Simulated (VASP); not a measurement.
Runs of VASP 6.6.1 on GaB. The structure is that of space group P4/mmm (No. 123), or close to it. The cells are those of the table. 

| level | cell | k mesh | cutoff (eV) | grid for exact exchange (PRECFOCK) | share of exact exchange | screening parameter | gap on the mesh (eV) | pressure (GPa) |
| --- | --- | --- | --- | --- | --- | --- | --- | --- |
| PBE-based screened hybrid with 25 % exact exchange | a = 2.718, b = 2.718, c = 3.236 Å, 2 atoms | 5 × 5 × 4 | 520 | Normal | 0.25 | 0.3 1/Å | none | (b) |
| PBE | a = 2.682, b = 2.682, c = 3.192 Å, 2 atoms | 10 × 10 × 8 | 500 | - | - | - | none | 4.6 |
| PBEsol-based screened hybrid with 25 % exact exchange | a = 2.718, b = 2.718, c = 3.236 Å, 2 atoms | 5 × 5 × 4 | 520 | Normal | 0.25 | 0.207 1/Å | none | -6.6 |
| PBEsol-based screened hybrid with 25 % exact exchange | a = 2.671, b = 2.671, c = 3.154 Å, 2 atoms | 5 × 5 × 4 | 520 | Normal | 0.25 | 0.207 1/Å | none | 0.3 |
| PBE | a = 2.754, b = 2.754, c = 3.279 Å, 2 atoms | 10 × 10 × 8 | 500 | - | - | - | none | (a) |
| PBE-based screened hybrid with 25 % exact exchange | a = 2.696, b = 2.696, c = 3.179 Å, 2 atoms | 5 × 5 × 4 | 520 | Normal | 0.25 | 0.3 1/Å | none | 0.4 |

Alike in all rows: task single point; potentials or basis VASP PAW PBE potentials, release 64 (Ga_d, B); no spin polarisation; smearing fermi-dirac 0.05 eV.

Problem. Fill in the values left out.

Solution. (a) -3.6; (b) -3.3.

Caveats: some runs use coarse meshes; the PAW data sets were made with another functional, which shifts forces and pressure a little (at least some runs); the cell stands under pressure (at least some runs); the cell stands under tension (at least some runs).

A k mesh can miss the band edges, and the runs leave out spin-orbit coupling on Ga.

A gap of «none» marks levels without a gap at the run's occupations.

Timing: 6 timed runs behind this (inputs of 2 atoms) needed 10 s to 6.5 min of wall time each (median 4.6 min), on one MPI rank of Intel Xeon 8481C. Launch command: `mpirun -np 1 vasp_std > vasp.out`. The hosts were shared, so the times are rough.
